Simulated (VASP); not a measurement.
The system is TlPdN.

```
CELL_PARAMETERS angstrom
3.63654 0.00000 0.00000
0.00000 3.63654 0.00000
0.00000 0.00000 4.45800
ATOMIC_POSITIONS crystal
Tl 0.00000 0.00000 0.00000
Pd 0.50000 0.50000 0.00000
N 0.00000 0.00000 0.50000
```

The cell was generated, and may not be a known phase.

```yaml
Program: VASP 6.6.1
Task: relaxation of cell and atoms
Functional: PBE
Potentials_or_basis: VASP PAW PBE potentials, release 64 (Tl_d, Pd, N)
Cutoff: 600 eV
k_mesh: 4 × 4 × 3
Occupations: gaussian, width 0.15 eV
Spin: no spin polarisation
```

At the start: pressure 7.7 GPa; volume 19.65 Å³/atom.

Q: Where does the relaxation end?

A: Over 6 steps the energy falls by 203.7 meV/atom and the volume is 21.53 Å³/atom (+9.6 %); space group P4/mmm (No. 123, to 0.1 Å) before and after.

Step by step:
```
step  energy change (eV)  largest force (eV/Å)  pressure (GPa)  volume (Å³)
   1              0.0000                0.0000            7.69        58.95
   2             -0.5927                0.0000           -1.77        66.75
   3             -0.6033                0.0000           -1.48        65.60
   4             -0.6035                0.0000           -1.53        65.73
   5             -0.6087                0.0000            0.55        63.98
   6             -0.6112                0.0000           -0.24        64.60
```

Final structure:
```xyz
3
Lattice="3.9480 0.0000 0.0000 0.0000 3.9480 0.0000 0.0000 0.0000 4.1444" Properties=species:S:1:pos:R:3 pbc="T T T"
Tl    0.0000    0.0000    0.0000
Pd    1.9740    1.9740    0.0000
N     0.0000    0.0000    2.0722
```

Caveat: the k points lie up to 0.51 Å⁻¹ apart in the final cell, too coarse for converged energies and pressures of a metal.

Time and hardware: the PBE cell relaxation behind this (3 atoms in its input) took 2.1 min (wall time) on one MPI rank of Intel Xeon 8481C. The command was `mpirun -np 1 vasp_std > vasp.out`. The host was shared with other jobs, which can slow a run.
